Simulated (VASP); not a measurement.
# KF (P1) in VASP: relaxation of cell and atoms with PBE

Aim: the relaxation of cell and atoms of KF with PBE.

Everything below comes from runs of VASP 6.6.1. Logs are shortened: lines on timing, memory, paths and dates and some standing lists are left out, and cuts for length are marked.

## Step 1: The cell of the first run

The typed cell holds 8 atoms: a = 3.738 Å, b = 6.358 Å, c = 6.543 Å, α = 88.83°, β = 90.29°, γ = 91.61°.

## Step 2: Relaxation of cell and atoms, PBE

Contents of INCAR:

```
ALGO     = Normal         # electronic algorithm
EDIFF    = 1E-6           # SCF threshold, eV
EDIFFG   = -0.025         # ionic threshold
ENCUT    = 600            # plane-wave cutoff, eV
GGA      = PE             # functional
IBRION   = 2              # ionic algorithm
ISIF     = 3              # what is computed and relaxed
ISMEAR   = 0              # smearing method
LASPH    = True           # aspherical terms in the spheres
LCHARG   = False          # write CHGCAR
LREAL    = False          # projectors in reciprocal space
LWAVE    = False          # write WAVECAR
NELM     = 100            # most SCF steps
NSW      = 80             # ionic steps
PREC     = Accurate       # precision mode
SIGMA    = 0.1            # smearing width, eV
```

Contents of KPOINTS:

```
k-points
0
Gamma
  4 2 2
```

Contents of POSCAR:

```
KF
1.0
    1.9140280921     -3.2111385238      0.0091029317
   -5.5504940631     -3.1005238626     -0.0652640289
   -0.0656716420     -0.0193512440     -6.5431174141
K F
4 4
Direct
    0.5280976220      0.5090231949      0.5126358816
    0.0063782973     -0.0150216944      0.5175687209
   -0.0094968083      0.9970492638      0.0049637517
    0.4789493849      0.4958785527     -0.0163978079
    1.0163908200      0.6549210435      0.2186721976
    0.4597735296      0.1709916827      0.2643222951
    0.5070231217      0.8293236130      0.7526135099
    1.0128840326      0.3578343438      0.7456214511
```

Potentials or basis: VASP PAW PBE potentials, release 64 (K_sv, F).

Run with:

```bash
cat potpaw_PBE.64/K_sv/POTCAR potpaw_PBE.64/F/POTCAR > POTCAR
mpirun -np 1 vasp_std > vasp.out
```

OUTCAR:

```text
EDIFF = 1E-6
   EDIFFG = -0.025
   ENCUT = 600
   GGA = PE
   IBRION = 2
   ISIF = 3
   ISMEAR = 0
   LASPH = True
   LREAL = False
   NELM = 100
   NSW = 80
   PREC = Accurate

 ion  position               nearest neighbor table
   1  0.528  0.509  0.513-   8 2.56   7 2.60   8 2.61   6 2.73   5 2.79   4 3.09   4 3.47   2 3.47
                             2 3.65
   2  0.006  0.985  0.518-   7 2.59   6 2.62   7 2.62   8 2.83   3 3.19   3 3.35   1 3.47   1 3.65

   3  0.991  0.997  0.005-   5 2.57   7 2.66   6 2.67   7 2.80   8 2.82   2 3.19   2 3.35   4 3.62
                             4 3.67   4 3.72   4 3.75
   4  0.479  0.496  0.984-   8 2.48   5 2.56   7 2.58   5 2.71   8 2.71   6 2.74   1 3.09   1 3.47
                             3 3.62   3 3.67   3 3.72   3 3.75
   5  0.016  0.655  0.219-   4 2.56   3 2.57   4 2.71   1 2.79
   6  0.460  0.171  0.264-   2 2.62   3 2.67   1 2.73   4 2.74
   7  0.507  0.829  0.753-   4 2.58   2 2.59   1 2.60   2 2.62   3 2.66   3 2.80
   8  0.013  0.358  0.746-   4 2.48   1 2.56   1 2.61   4 2.71   3 2.82   2 2.83

  LATTYP: Found a triclinic cell.
 ALAT       =     9.2165960747
 B/A-ratio  =     0.6898538658
 C/A-ratio  =     0.8158864879
 COS(alpha) =     0.0038349996
 COS(beta)  =     0.6186665947
 COS(gamma) =     0.7043852325

  Lattice vectors:

 A1 = (   5.6161657051,   3.1198751066,   6.6083814430)
 A2 = (   5.5504940631,   3.1005238626,   0.0652640289)
 A3 = (  -1.8483564501,   3.2304897678,   6.5340144824)

Analysis of symmetry for initial positions (statically):
=====================================================================
 Subroutine PRICEL returns:
 Original cell was already a primitive cell.

 Routine SETGRP: Setting up the symmetry group for a
 triclinic supercell.

 Subroutine GETGRP returns: Found  1 space group operations
 (whereof  1 operations were pure point group operations)
 out of a pool of  2 trial point group operations.

The static configuration has the point symmetry C_1 .

Analysis of symmetry for dynamics (positions and initial velocities):
=====================================================================
 Subroutine PRICEL returns:
 Original cell was already a primitive cell.

 Routine SETGRP: Setting up the symmetry group for a
 triclinic supercell.

 Subroutine GETGRP returns: Found  1 space group operations
 (whereof  1 operations were pure point group operations)
 out of a pool of  2 trial point group operations.

The dynamic configuration has the point symmetry C_1 .

 Subroutine INISYM returns: Found  1 space group operations
 (whereof  1 operations are pure point group operations),
 and found     1 'primitive' translations

[... 100 lines left out ...]
   ISYM   =      2    0-nonsym 1-usesym 2-fastsym
   POTIM  = 0.5000    time-step for ionic-motion
   TEBEG  =    0.0;   TEEND  =   0.0 temperature during run
   PSTRESS=    0.0 pullay stress
   NELECT =      64.0000    total number of electrons
   NUPDOWN=      -1.0000    fix difference up-down
   EMIN   =  10.00;   EMAX   =-10.00  energy-range for DOS
   EFERMI =   0.00;   METHOD = LEGACY
   ISMEAR =     0;   SIGMA  =   0.10  broadening in eV -4-tet -1-fermi 0-gaus
   EFERMI_NEDOS =   21; number of points for ismear=-14 and -15
   IALGO  =     38    algorithm
   IMIX   =      4    mixing-type and parameters
     AMIX     =   0.40;   BMIX     =  1.00
     AMIX_MAG =   1.60;   BMIX_MAG =  1.00
  volume/ion in A,a.u.               =      19.43       131.11
  Fermi-wavevector in a.u.,A,eV,Ry     =   1.217923  2.301541 20.182016  1.483336
  Thomas-Fermi vector in A             =   2.353227
   LORBIT       =      0    0 simple, 1 ext, 2 COOP (PROOUT), +10 PAW based schemes
   GGA     = PE    functional components
   LHFCALC =     F    Hartree Fock is set to
   AEXX    =    0.0000 exact exchange contribution
   IVDW    =     0    specifies the selected vdW correction
   LEPSILON=     F    determine dielectric tensor
   LRPA    =     F    only Hartree local field effects (RPA)
 conjugate gradient relaxation of ions
 non-spin polarized calculation
 Gauss-broadening in eV      SIGMA  =   0.10
  energy-cutoff  :      600.00
  volume of cell :      155.43
 maximum number of plane-waves:      5220
 NGX is ok and might be reduce to    30

--------------------------------------- Ionic step        1  -------------------------------------------

 number of electron      64.0000004 magnetization

 Free energy of the ion-electron system (eV)
  ---------------------------------------------------
  ext. energy  EPLUGINS =         0.00000000
  ---------------------------------------------------
  free energy    TOTEN  =       -32.61566085 eV

  energy without entropy =      -32.61566085  energy(sigma->0) =      -32.61566085

------------------------ aborting loop because EDIFF is reached ----------------------------------------

  FORCE on cell =-STRESS in cart. coord.  units (eV):
  Direction    XX          YY          ZZ          XY          YZ          ZX
  --------------------------------------------------------------------------------------
  -------------------------------------------------------------------------------------
  Total        0.8000168      1.8449618      1.5883290      0.2784879      0.0237752     -0.3147004
  in kB        8.2464047     19.0174788     16.3721620      2.8705943      0.2450696     -3.2438653
  external PRESSURE =      14.5453485 kB  Pullay stress =       0.0000000 kB
[... 107 lines left out ...]
  FREE ENERGIE OF THE ION-ELECTRON SYSTEM (eV)
  ---------------------------------------------------
  free  energy   TOTEN  =       -32.7849824022 eV

  energy  without entropy=      -32.7849824022  energy(sigma->0) =      -32.78498240

[... ionic steps 4 to 10 ...]

--------------------------------------- Ionic step       11  -------------------------------------------

 number of electron      63.9999983 magnetization

------------------------ aborting loop because EDIFF is reached ----------------------------------------
[... 79 lines left out ...]
--------------------------------------- Ionic step       13  -------------------------------------------

 number of electron      63.9999974 magnetization

 Free energy of the ion-electron system (eV)
  ---------------------------------------------------
  ext. energy  EPLUGINS =         0.00000000
  ---------------------------------------------------
  free energy    TOTEN  =       -32.87381159 eV

  energy without entropy =      -32.87381159  energy(sigma->0) =      -32.87381159

 E-fermi :  -2.4179     XC(G=0):  -8.2004

 val. band max:       -2.8707124877   @ k =   0.0000   0.0000   0.0000
 cond. band min:       3.0153978852   @ k =   0.0000   0.0000   0.0000
 fundamental gap:      5.8861103728
 Fermi energy:        -2.4179079264

 k-point     1 :       0.0000    0.0000    0.0000
  band No.  band energies     occupation
      1     -29.3495      2.00000
      2     -29.2795      2.00000
      3     -29.2361      2.00000
      4     -29.1851      2.00000
      5     -21.6196      2.00000
      6     -21.5955      2.00000
[... 516 lines left out ...]
  FREE ENERGIE OF THE ION-ELECTRON SYSTEM (eV)
  ---------------------------------------------------
  free  energy   TOTEN  =       -32.8738115898 eV

  energy  without entropy=      -32.8738115898  energy(sigma->0) =      -32.87381159

 reached required accuracy - stopping structural energy minimisation
```

OSZICAR:

```text
N       E                     dE             d eps       ncg     rms          rms(c)
DAV:   1     0.647663542849E+03    0.64766E+03   -0.35869E+04   912   0.180E+03
DAV:   2     0.712866805651E+01   -0.64053E+03   -0.62189E+03  1172   0.482E+02
DAV:   3    -0.339342982914E+02   -0.41063E+02   -0.40924E+02  1064   0.117E+02
[... 135 lines left out ...]
DAV:   5    -0.328738036190E+02   -0.54414E-04   -0.16709E-04  1288   0.683E-02    0.265E-02
DAV:   6    -0.328738045229E+02   -0.90395E-06   -0.81275E-05  1252   0.466E-02    0.791E-03
DAV:   7    -0.328738092909E+02   -0.47680E-05   -0.16567E-05  1416   0.176E-02    0.525E-03
DAV:   8    -0.328738109948E+02   -0.17039E-05   -0.65646E-07   654   0.545E-03    0.149E-03
DAV:   9    -0.328738115898E+02   -0.59500E-06   -0.23384E-07   654   0.336E-03
  13 F= -.32873812E+02 E0= -.32873812E+02  d E =-.851024E-03
```

CONTCAR:

```text
KF
   1.00000000000000
     1.8689045213107227   -3.2371033284302948   -0.0001796040376629
    -5.6077068320065697   -3.2355468010211799   -0.0029179635133667
    -0.0019097660853608   -0.0018826737592942   -6.6003932555313929
  K               F
     4     4
Direct
     0.5011403898006790    0.4997910354097751    0.4986529071598196
     0.9997943044482221    0.0001428774909693    0.5011467050515405
     0.9978510173249229    0.0001951858190808    0.0014885633905442
     0.5001982456248785    0.4999412646816364    0.9991486109426073
     0.0015968726906582    0.6665372544667528    0.2499290636066571
     0.4993588998952773    0.1671515937464843    0.2501012638284270
     0.4977243648955877    0.8327020908139592    0.7502176648269062
     0.0023359051197703    0.3335386975713493    0.7493152211934980

  0.00000000E+00  0.00000000E+00  0.00000000E+00
  0.00000000E+00  0.00000000E+00  0.00000000E+00
  0.00000000E+00  0.00000000E+00  0.00000000E+00
  0.00000000E+00  0.00000000E+00  0.00000000E+00
  0.00000000E+00  0.00000000E+00  0.00000000E+00
  0.00000000E+00  0.00000000E+00  0.00000000E+00
  0.00000000E+00  0.00000000E+00  0.00000000E+00
  0.00000000E+00  0.00000000E+00  0.00000000E+00
```

Wall time 7.6 min (1 thread of AMD EPYC 9R45 (Zen 5), shared host); peak memory 0.29 GiB.

What came out:

```
Free energy                           : -32.8738 eV
Relaxed volume                        : 19.97 Å³/atom
Relaxed cell                          : a = 3.738 Å, b = 6.474 Å, c = 6.600 Å, α = 89.95°, β = 89.99°, γ = 90.02°
Space group after relaxing (to 0.1 Å) : P6_3/mmc (No. 194)
Energy gained by relaxing             : 32.3 meV/atom
Ionic steps                           : 13
Pressure after relaxing               : 0.0 GPa
Largest force after relaxing          : 0.019 eV/Å
Band gap on the k mesh                : 5.89 eV
```

Forces on the atoms (eV/Å):
```
K   -0.005 -0.005 -0.016
K    0.005  0.004  0.002
K    0.006 -0.003  0.018
K   -0.001 -0.005  0.003
F   -0.009  0.002  0.004
F    0.008  0.005 -0.001
F   -0.006 -0.015 -0.004
F    0.001  0.015 -0.007
```

The path:
```csv
step,energy change (eV),largest force (eV/Å),pressure (GPa),volume (Å³)
1,0.0000,0.7382,1.45,155.43
2,-0.1061,0.4809,0.42,159.43
3,-0.1693,0.2946,-0.86,166.00
4,-0.2003,0.2529,-0.51,163.46
5,-0.2259,0.1767,0.48,157.56
6,-0.2267,0.1788,0.31,158.46
7,-0.2390,0.1359,0.18,159.00
8,-0.2487,0.0853,-0.04,160.01
9,-0.2525,0.0575,0.00,159.83
10,-0.2553,0.0609,0.05,159.50
11,-0.2567,0.0372,-0.03,159.96
12,-0.2573,0.0315,-0.13,160.51
13,-0.2582,0.0190,0.01,159.73
```

Final structure:
```
K F
1.0
     1.86890   -3.23710   -0.00018
    -5.60771   -3.23555   -0.00292
    -0.00191   -0.00188   -6.60039
K F
4 4
Direct
  0.50114 0.49979 0.49865
  0.99979 0.00014 0.50115
  0.99785 0.00020 0.00149
  0.50020 0.49994 0.99915
  0.00160 0.66654 0.24993
  0.49936 0.16715 0.25010
  0.49772 0.83270 0.75022
  0.00234 0.33354 0.74932
```

Levels at points of the mesh, in eV from the valence-band top:
```csv
k point,band 29,band 30,band 31,band 32,band 33,band 34,band 35,band 36
"(0.00, 0.00, 0.00)",-0.08,-0.07,0.00,0.00,5.89,8.13,8.95,9.08
"(0.50, 0.00, 0.00)",-0.29,-0.28,-0.12,-0.12,8.76,8.78,8.89,8.91
"(0.00, 0.50, 0.00)",-0.22,-0.21,-0.05,-0.05,7.25,7.27,8.78,8.79
"(0.50, 0.50, 0.00)",-0.16,-0.16,-0.07,-0.07,8.12,8.14,9.52,9.54
"(0.00, 0.00, 0.50)",-0.13,-0.13,-0.12,-0.12,7.16,7.17,8.71,8.72
"(0.50, 0.00, 0.50)",-0.15,-0.15,-0.15,-0.14,9.09,9.10,9.10,9.12
"(0.00, 0.50, 0.50)",-0.15,-0.15,-0.15,-0.15,8.05,8.05,8.06,8.07
"(0.50, 0.50, 0.50)",-0.19,-0.19,-0.18,-0.18,8.71,8.71,8.72,8.73
```

Caveat: the k points lie up to 0.49 Å⁻¹ apart in the final cell.
